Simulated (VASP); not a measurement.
# Si (a cell with a defect) in VASP: a series of runs

Runs on Si (a cell with a defect). Level: PBE. Tasks: single point.

Program: VASP 6.6.1. These are calculated values, not measurements. Logs are shortened: lines on timing, memory, paths and dates and some standing lists are left out, and cuts for length are marked.

### Step 1. The cell of the first run

The cell holds a defect, 17 atoms: a = 7.679 Å, b = 7.679 Å, c = 7.679 Å, α = 60.00°, β = 60.00°, γ = 60.00°.

### Step 2. Single point, PBE

Contents of INCAR:

```
SYSTEM = Si
ALGO = Normal ; EDIFF = 1E-6
ENCUT = 520 ; GGA = PE
ISIF = 2 ; ISMEAR = 0
LASPH = .TRUE. ; LCHARG = .FALSE.
LREAL = Auto ; LWAVE = .FALSE.
NBANDS = 48 ; NELM = 100
PREC = Accurate ; SIGMA = 0.02
```

Contents of KPOINTS:

```
k-points
0
G
  2 2 2
  0 0 0
```

Contents of POSCAR:

```
Si
1.0
    0.0000000000      5.4300000000      5.4300000000
    5.4300000000      0.0000000000      5.4300000000
    5.4300000000      5.4300000000      0.0000000000
Si
17
Direct
   -0.0030749049     -0.0029885522      0.0026269816
    0.1230874172      0.1232684919      0.1304110353
   -0.0000773431      0.0005725545      0.4990333646
    0.1226830622      0.1229693024      0.6224366102
   -0.0030775689      0.5034836684      0.0026031056
    0.1261260664      0.6247537835      0.1243950681
   -0.0032639122      0.5033204239      0.4966933329
    0.1226664133      0.6320176775      0.6224081270
    0.5032424706     -0.0030020156      0.0027792681
    0.6246476075      0.1260969005      0.1245023554
    0.5029419858     -0.0030474287      0.4968193482
    0.6313378747      0.1230464233      0.6226144570
    0.4999901341      0.4999717002      0.0000671844
    0.6246401357      0.6247741775      0.1244874585
    0.5029319466      0.5033465831      0.4968035438
    0.6244613492      0.6246792994      0.6262173672
    0.2499182658      0.2505586104      0.7490662923
```

Potentials or basis: VASP PAW PBE potentials, release 64 (Si).

Started as:

```sh
cat potpaw_PBE.64/Si/POTCAR > POTCAR
mpirun -np 1 vasp_std > vasp.out
```

OUTCAR:

```text
SYSTEM = Si
   EDIFF = 1E-6
   ENCUT = 520
   GGA = PE
   ISIF = 2
   ISMEAR = 0
   LASPH = .TRUE.
   LREAL = Auto
   NELM = 100
   PREC = Accurate

 ion  position               nearest neighbor table
   1  0.997  0.997  0.003-   6 2.33  10 2.33   4 2.38   2 2.38  17 2.75
   2  0.123  0.123  0.130-   3 2.31   9 2.38   1 2.38   5 2.38  17 2.39
   3  1.000  0.001  0.499-   8 2.31   4 2.31  12 2.31   2 2.31
   4  0.123  0.123  0.622-   3 2.31   1 2.38  11 2.38   7 2.38  17 2.39
   5  0.997  0.503  0.003-   6 2.33  14 2.33   8 2.38   2 2.38  17 2.75
   6  0.126  0.625  0.124-   1 2.33   5 2.33   7 2.33  13 2.34
   7  0.997  0.503  0.497-  16 2.33   6 2.33   8 2.38   4 2.38  17 2.75
   8  0.123  0.632  0.622-   3 2.31   5 2.38  15 2.38   7 2.38  17 2.39
   9  0.503  0.997  0.003-  14 2.33  10 2.33   2 2.38  12 2.38  17 2.75
  10  0.625  0.126  0.125-   9 2.33   1 2.33  11 2.33  13 2.34
  11  0.503  0.997  0.497-  16 2.33  10 2.33   4 2.38  12 2.38  17 2.75
  12  0.631  0.123  0.623-   3 2.31   9 2.38  11 2.38  15 2.38  17 2.39
  13  0.500  0.500  0.000-  16 2.34   6 2.34  14 2.34  10 2.34
  14  0.625  0.625  0.124-   9 2.33   5 2.33  15 2.33  13 2.34
  15  0.503  0.503  0.497-  16 2.33  14 2.33   8 2.38  12 2.38  17 2.75
  16  0.624  0.625  0.626-  11 2.33  15 2.33   7 2.33  13 2.34
  17  0.250  0.251  0.749-   2 2.39  12 2.39   4 2.39   8 2.39   7 2.75  15 2.75  11 2.75   5 2.75
                             1 2.75   9 2.75

  LATTYP: Found a face centered cubic cell.
 ALAT       =    10.8600000000

  Lattice vectors:

 A1 = (   0.0000000000,   5.4300000000,   5.4300000000)
 A2 = (   5.4300000000,   0.0000000000,   5.4300000000)
 A3 = (   5.4300000000,   5.4300000000,   0.0000000000)

Analysis of symmetry for initial positions (statically):
=====================================================================
 Subroutine PRICEL returns:
 Original cell was already a primitive cell.

 Routine SETGRP: Setting up the symmetry group for a
 face centered cubic supercell.

 Subroutine GETGRP returns: Found  1 space group operations
 (whereof  1 operations were pure point group operations)
 out of a pool of 48 trial point group operations.

The static configuration has the point symmetry C_1 .

Analysis of symmetry for dynamics (positions and initial velocities):
=====================================================================
 Subroutine PRICEL returns:
 Original cell was already a primitive cell.

 Routine SETGRP: Setting up the symmetry group for a
 face centered cubic supercell.

 Subroutine GETGRP returns: Found  1 space group operations
 (whereof  1 operations were pure point group operations)
 out of a pool of 48 trial point group operations.

The dynamic configuration has the point symmetry C_1 .

 Subroutine INISYM returns: Found  1 space group operations
 (whereof  1 operations are pure point group operations),
 and found     1 'primitive' translations

----------------------------------------------------------------------------------------

                                     Primitive cell

  volume of cell :     320.2060

  direct lattice vectors                    reciprocal lattice vectors
     0.000000000  5.430000000  5.430000000    -0.092081031  0.092081031  0.092081031
     5.430000000  0.000000000  5.430000000     0.092081031 -0.092081031  0.092081031
     5.430000000  5.430000000  0.000000000     0.092081031  0.092081031 -0.092081031

  length of vectors
     7.679179644  7.679179644  7.679179644     0.159489025  0.159489025  0.159489025

  position of ions in fractional coordinates (direct lattice)
     0.996925095  0.997011448  0.002626982
     0.123087417  0.123268492  0.130411035
     0.999922657  0.000572555  0.499033365
     0.122683062  0.122969302  0.622436610
     0.996922431  0.503483668  0.002603106
     0.126126066  0.624753783  0.124395068
[... 9 lines left out ...]
     0.624461349  0.624679299  0.626217367
     0.249918266  0.250558610  0.749066292

  ion indices of the primitive-cell ions
   primitive index   ion index
                 1           1
                 2           2
                 3           3
                 4           4
                 5           5
                 6           6
[... 9 lines left out ...]
                16          16
                17          17

----------------------------------------------------------------------------------------

 KPOINTS: k-points

Automatic generation of k-mesh.
 Grid dimensions read from file:
 generate k-points for:    2    2    2

 Generating k-lattice:

  Cartesian coordinates                     Fractional coordinates (reciprocal lattice)
    -0.046040516  0.046040516  0.046040516     0.500000000  0.000000000  0.000000000
     0.046040516 -0.046040516  0.046040516     0.000000000  0.500000000  0.000000000
     0.046040516  0.046040516 -0.046040516     0.000000000  0.000000000  0.500000000

  Length of vectors
     0.079744512  0.079744512  0.079744512

  Shift w.r.t. Gamma in fractional coordinates (k-lattice)
     0.000000000  0.000000000  0.000000000

 Subroutine IBZKPT returns following result:
 ===========================================

 Found      8 irreducible k-points:

 Following reciprocal coordinates:
            Coordinates               Weight
  0.000000  0.000000  0.000000      1.000000
  0.500000  0.000000  0.000000      1.000000
  0.000000  0.500000  0.000000      1.000000
  0.000000  0.000000  0.500000      1.000000
  0.500000  0.500000  0.500000      1.000000
  0.500000  0.500000  0.000000      1.000000
  0.000000  0.500000  0.500000      1.000000
  0.500000  0.000000  0.500000      1.000000
   k-points           NKPTS =      8   k-points in BZ     NKDIM =      8   number of bands    NBANDS=     48
   number of dos      NEDOS =    301   number of ions     NIONS =     17
   total plane-waves  NPLWV = 216000
   dimension x,y,z NGX =    60 NGY =   60 NGZ =   60
   dimension x,y,z NGXF=   120 NGYF=  120 NGZF=  120
   ions per type =              17
   NGX,Y,Z   is equivalent  to a cutoff of  12.99, 12.99, 12.99 a.u.
   NGXF,Y,Z  is equivalent  to a cutoff of  25.98, 25.98, 25.98 a.u.
 SYSTEM =  Si
   PREC   = accura    normal or accurate (medium, high low for compatibility)
   ISTART =      0    job   : 0-new  1-cont  2-samecut
   ICHARG =      2    charge: 1-file 2-atom 10-const
   ISPIN  =      1    spin polarized calculation?
   LNONCOLLINEAR =      F non collinear calculations
   LSORBIT =      F    spin-orbit coupling
   LASPH  =      T    aspherical Exc in radial PAW
   ENCUT  =  520.0 eV  38.22 Ry    6.18 a.u.  14.28 14.28 14.28*2*pi/ulx,y,z
   NELM   =    100;   NELMIN=  2; NELMDL= -5     # of ELM steps
   EDIFF  = 0.1E-05   stopping-criterion for ELM
   LREAL  =      T    real-space projection
   EDIFFG = 0.1E-04   stopping-criterion for IOM
   NSW    =      0    number of steps for IOM
   IBRION =     -1    ionic relax: 0-MD 1-quasi-New 2-CG
   NFREE  =      0    steps in history (QN), initial steepest desc. (CG)
   ISIF   =      2    stress and relaxation
   ISYM   =      2    0-nonsym 1-usesym 2-fastsym
   POTIM  = 0.5000    time-step for ionic-motion
   TEBEG  =    0.0;   TEEND  =   0.0 temperature during run
   PSTRESS=    0.0 pullay stress
   NELECT =      68.0000    total number of electrons
   NUPDOWN=      -1.0000    fix difference up-down
   EMIN   =  10.00;   EMAX   =-10.00  energy-range for DOS
   EFERMI =   0.00;   METHOD = LEGACY
   ISMEAR =     0;   SIGMA  =   0.02  broadening in eV -4-tet -1-fermi 0-gaus
   EFERMI_NEDOS =   21; number of points for ismear=-14 and -15
   IALGO  =     38    algorithm
   IMIX   =      4    mixing-type and parameters
     AMIX     =   0.40;   BMIX     =  1.00
     AMIX_MAG =   1.60;   BMIX_MAG =  1.00
  volume/ion in A,a.u.               =      18.84       127.11
  Fermi-wavevector in a.u.,A,eV,Ry     =   0.976715  1.845724 12.979587  0.953973
  Thomas-Fermi vector in A             =   2.107356
   LORBIT       =      0    0 simple, 1 ext, 2 COOP (PROOUT), +10 PAW based schemes
   GGA     = PE    functional components
   LHFCALC =     F    Hartree Fock is set to
   AEXX    =    0.0000 exact exchange contribution
   IVDW    =     0    specifies the selected vdW correction
   LEPSILON=     F    determine dielectric tensor
   LRPA    =     F    only Hartree local field effects (RPA)
 non-spin polarized calculation
 Gauss-broadening in eV      SIGMA  =   0.02
  energy-cutoff  :      520.00
  volume of cell :      320.21
 maximum number of plane-waves:      8646
 NGX is ok and might be reduce to    60

 number of electron      68.0000001 magnetization

 Free energy of the ion-electron system (eV)
  ---------------------------------------------------
  ext. energy  EPLUGINS =         0.00000000
  ---------------------------------------------------
  free energy    TOTEN  =       -87.98999639 eV

  energy without entropy =      -87.98613988  energy(sigma->0) =      -87.98806813

 E-fermi :   6.9197     XC(G=0):  -9.6743

 val. band max:        6.6773222697   @ k =   0.0000   0.0000   0.0000
 cond. band min:       6.9257177463   @ k =   0.5000   0.0000   0.5000
 fundamental gap:      0.2483954766
 Fermi energy:         6.9197298035

 k-point     1 :       0.0000    0.0000    0.0000
  band No.  band energies     occupation
      1      -6.3172      2.00000
      2      -3.7718      2.00000
      3      -3.6283      2.00000
      4      -3.6274      2.00000
      5      -3.6266      2.00000
      6      -2.8068      2.00000
[... 38 lines left out ...]
     45       8.1217      0.00000
     46       9.0617      0.00000

 k-point     2 :       0.5000    0.0000    0.0000
  band No.  band energies     occupation
      1      -5.9149      2.00000
      2      -4.9552      2.00000
      3      -3.5700      2.00000
      4      -3.4265      2.00000
      5      -3.4235      2.00000
      6      -2.9562      2.00000
[... 286 lines left out ...]
 k-point     8 :       0.5000    0.0000    0.5000
  band No.  band energies     occupation
      1      -5.7812      2.00000
      2      -4.7230      2.00000
      3      -3.9922      2.00000
      4      -3.8778      2.00000
      5      -3.8767      2.00000
      6      -3.6263      2.00000
[... 38 lines left out ...]
     45      10.1226      0.00000
     46      10.1267      0.00000
 [bands above 46 left out]

------------------------ aborting loop because EDIFF is reached ----------------------------------------

  FORCE on cell =-STRESS in cart. coord.  units (eV):
  Direction    XX          YY          ZZ          XY          YZ          ZX
  --------------------------------------------------------------------------------------
  -------------------------------------------------------------------------------------
  Total       10.6713507     10.6663342     10.6709254      0.0020645     -0.0006068     -0.0053633
  in kB       53.3949876     53.3698871     53.3928597      0.0103298     -0.0030363     -0.0268358
  external PRESSURE =      53.3859115 kB  Pullay stress =       0.0000000 kB

 VOLUME and BASIS-vectors are now :
 -----------------------------------------------------------------------------
  energy-cutoff  :      520.00
  volume of cell :      320.21
      direct lattice vectors                 reciprocal lattice vectors
     0.000000000  5.430000000  5.430000000    -0.092081031  0.092081031  0.092081031
     5.430000000  0.000000000  5.430000000     0.092081031 -0.092081031  0.092081031
     5.430000000  5.430000000  0.000000000     0.092081031  0.092081031 -0.092081031

 POSITION                                       TOTAL-FORCE (eV/Angst)
 -----------------------------------------------------------------------------------
      5.42804      5.42757     10.82708         0.002301      0.000476      0.018599
      1.37748      1.37650      1.33771         0.006273      0.005333     -0.005859
      2.71286      8.13933      5.43269        -0.000166     -0.001828      0.000401
      4.04755      4.04600      1.33389         0.004295      0.001558      0.004530
      2.74805      5.42742      8.14721        -0.017896      0.001057     -0.002606
      4.06788      1.36033      4.07728        -0.011059      0.013956      0.010612
[... 9 lines left out ...]
      6.79237      6.79119      6.78283         0.010258      0.011151     -0.010476
      5.42796      5.42449      2.71759        -0.001016     -0.001657      0.000772
 -----------------------------------------------------------------------------------
    total drift:                               -0.000903     -0.001529     -0.000657

  FREE ENERGIE OF THE ION-ELECTRON SYSTEM (eV)
  ---------------------------------------------------
  free  energy   TOTEN  =       -87.9899963854 eV

  energy  without entropy=      -87.9861398788  energy(sigma->0) =      -87.98806813
```

Wall time 3.6 min (1 thread of Intel Xeon Platinum 8175M at 2.50GHz (Skylake/Cascade Lake), shared host); peak memory 0.46 GiB.

Results:

- Free energy: -87.9900 eV
- Pressure: 5.3 GPa
- Largest force: 0.024 eV/Å
- Band gap on the k mesh: zero (bands 34 and 35 overlap by 0.25 eV)

Forces on the atoms (eV/Å):
```
Si   0.002  0.000  0.019
Si   0.006  0.005 -0.006
Si   0.000 -0.002  0.000
Si   0.004  0.002  0.005
Si  -0.018  0.001 -0.003
Si  -0.011  0.014  0.011
Si  -0.001  0.016  0.001
Si  -0.005  0.002 -0.005
Si   0.001 -0.024  0.000
Si   0.015 -0.010  0.013
Si   0.014 -0.001  0.003
Si   0.000 -0.002  0.001
Si   0.000 -0.001  0.001
Si  -0.013 -0.009 -0.015
Si  -0.003 -0.001 -0.014
Si   0.010  0.011 -0.010
Si  -0.001 -0.002  0.001
```

Levels at points of the mesh, in eV from the Fermi level:
| k point | band 30 | band 31 | band 32 | band 33 | band 34 | band 35 | band 36 | band 37 | band 38 | band 39 |
| --- | --- | --- | --- | --- | --- | --- | --- | --- | --- | --- |
| (0.00, 0.00, 0.00) | -1.76 | -0.83 | -0.83 | -0.83 | -0.25 | -0.24 | -0.24 | 0.08 | 0.08 | 0.40 |
| (0.50, 0.00, 0.00) | -1.59 | -1.58 | -1.44 | -1.44 | -0.36 | 0.53 | 0.53 | 0.89 | 0.89 | 1.28 |
| (0.00, 0.50, 0.00) | -1.59 | -1.58 | -1.44 | -1.44 | -0.35 | 0.53 | 0.53 | 0.89 | 0.89 | 1.28 |
| (0.00, 0.00, 0.50) | -1.59 | -1.59 | -1.44 | -1.44 | -0.36 | 0.53 | 0.53 | 0.89 | 0.89 | 1.28 |
| (0.50, 0.50, 0.50) | -1.59 | -1.58 | -1.44 | -1.44 | -0.35 | 0.53 | 0.53 | 0.89 | 0.89 | 1.28 |
| (0.50, 0.50, 0.00) | -2.03 | -2.03 | -1.90 | -1.00 | 0.01 | 0.71 | 1.01 | 1.02 | 1.14 | 1.89 |
| (0.00, 0.50, 0.50) | -2.03 | -2.03 | -1.90 | -1.00 | 0.01 | 0.71 | 1.01 | 1.02 | 1.14 | 1.89 |
| (0.50, 0.00, 0.50) | -2.03 | -2.03 | -1.90 | -1.00 | 0.01 | 0.71 | 1.01 | 1.02 | 1.14 | 1.89 |

Caveat: the k points lie up to 0.50 Å⁻¹ apart.

### Step 3. Single point, PBE

Contents of INCAR:

```
ALGO     = Normal         # electronic algorithm
EDIFF    = 1E-6           # SCF threshold, eV
ENCUT    = 520            # plane-wave cutoff, eV
GGA      = PE             # functional
ISIF     = 2              # what is computed and relaxed
ISMEAR   = 0              # smearing method
LASPH    = T              # aspherical terms in the spheres
LCHARG   = T              # write CHGCAR
LELF     = T              # ELF
LREAL    = Auto         
LVHAR    = T            
LWAVE    = F              # write WAVECAR
NBANDS   = 48             # bands
NELM     = 100            # most SCF steps
PREC     = Accurate       # precision mode
SIGMA    = 0.02           # smearing width, eV
```

Contents of KPOINTS:

```
k-points
0
Gamma
  2 2 2
```

Contents of POSCAR:

```
Si
1.0
    0.0000000000      5.4300000000      5.4300000000
    5.4300000000      0.0000000000      5.4300000000
    5.4300000000      5.4300000000      0.0000000000
Si
17
Direct
    0.0013703997     -0.0000065276     -0.0003410236
    0.1255200654      0.1247015338      0.1244256930
    0.0009781867      0.0001154594      0.4981519676
    0.1222553795      0.1221569532      0.6273700733
    0.0010274279      0.4984006996     -0.0001997950
    0.1221189810      0.6276454152      0.1219919942
   -0.0070597040      0.5023247133      0.5020920642
    0.1223928723      0.6277413831      0.6274943311
    0.4991221337      0.0000409657     -0.0003263863
    0.6288410141      0.1212487705      0.1212253226
    0.5025261168     -0.0060569856      0.5011565977
    0.6283977795      0.1220684344      0.6273916904
    0.5023398240      0.5011968691     -0.0056805201
    0.6284574487      0.6277015963      0.1218705048
    0.5026947773      0.5022288218      0.5019549525
    0.6243527308      0.6253627513      0.6257524963
    0.3745556966      0.3752352265      0.3755663073
```

Potentials or basis: VASP PAW PBE potentials, release 64 (Si).

Started as:

```sh
cat potpaw_PBE.64/Si/POTCAR > POTCAR
mpirun -np 1 vasp_std > vasp.out
```

Wall time 3.6 min (1 thread of Intel Xeon Platinum 8175M at 2.50GHz (Skylake/Cascade Lake), shared host); peak memory 0.47 GiB.

It converged, with:

```yaml
Free_energy: -87.9900 eV
Pressure: 5.3 GPa
Largest_force: 0.018 eV/Å
Band_gap_on_the_k_mesh: zero (bands 34 and 35 overlap by 0.25 eV)
```

Forces on the atoms (eV/Å):
```
Si   0.015 -0.004 -0.010
Si   0.007  0.000 -0.002
Si   0.007 -0.009  0.005
Si  -0.014 -0.001  0.002
Si   0.011  0.006 -0.011
Si  -0.014  0.004  0.004
Si  -0.005  0.010  0.007
Si   0.000 -0.001  0.004
Si   0.012  0.008  0.003
Si   0.014  0.000  0.004
Si   0.001  0.008 -0.010
Si  -0.014 -0.003  0.004
Si  -0.003 -0.013  0.011
Si  -0.014  0.000 -0.006
Si   0.000 -0.005 -0.007
Si  -0.005 -0.001  0.002
Si   0.001 -0.001  0.000
```

Levels at points of the mesh, in eV from the Fermi level:
| k point | band 30 | band 31 | band 32 | band 33 | band 34 | band 35 | band 36 | band 37 | band 38 | band 39 |
| --- | --- | --- | --- | --- | --- | --- | --- | --- | --- | --- |
| (0.00, 0.00, 0.00) | -1.76 | -0.83 | -0.83 | -0.83 | -0.26 | -0.25 | -0.24 | 0.07 | 0.08 | 0.40 |
| (0.50, 0.00, 0.00) | -1.59 | -1.58 | -1.44 | -1.44 | -0.35 | 0.52 | 0.53 | 0.88 | 0.89 | 1.28 |
| (0.00, 0.50, 0.00) | -1.59 | -1.58 | -1.44 | -1.44 | -0.35 | 0.52 | 0.53 | 0.89 | 0.89 | 1.28 |
| (0.00, 0.00, 0.50) | -1.59 | -1.58 | -1.44 | -1.44 | -0.35 | 0.52 | 0.53 | 0.89 | 0.89 | 1.28 |
| (0.50, 0.50, 0.50) | -1.59 | -1.57 | -1.44 | -1.44 | -0.35 | 0.52 | 0.54 | 0.88 | 0.89 | 1.28 |
| (0.50, 0.50, 0.00) | -2.03 | -2.03 | -1.90 | -1.00 | 0.01 | 0.71 | 1.01 | 1.02 | 1.14 | 1.89 |
| (0.00, 0.50, 0.50) | -2.03 | -2.03 | -1.90 | -1.00 | 0.01 | 0.71 | 1.01 | 1.02 | 1.14 | 1.89 |
| (0.50, 0.00, 0.50) | -2.03 | -2.03 | -1.90 | -1.00 | 0.01 | 0.71 | 1.01 | 1.02 | 1.14 | 1.89 |

Caveat: the k points lie up to 0.50 Å⁻¹ apart.

The gap in the log of VASP goes by the Fermi energy; the results here count the filled bands.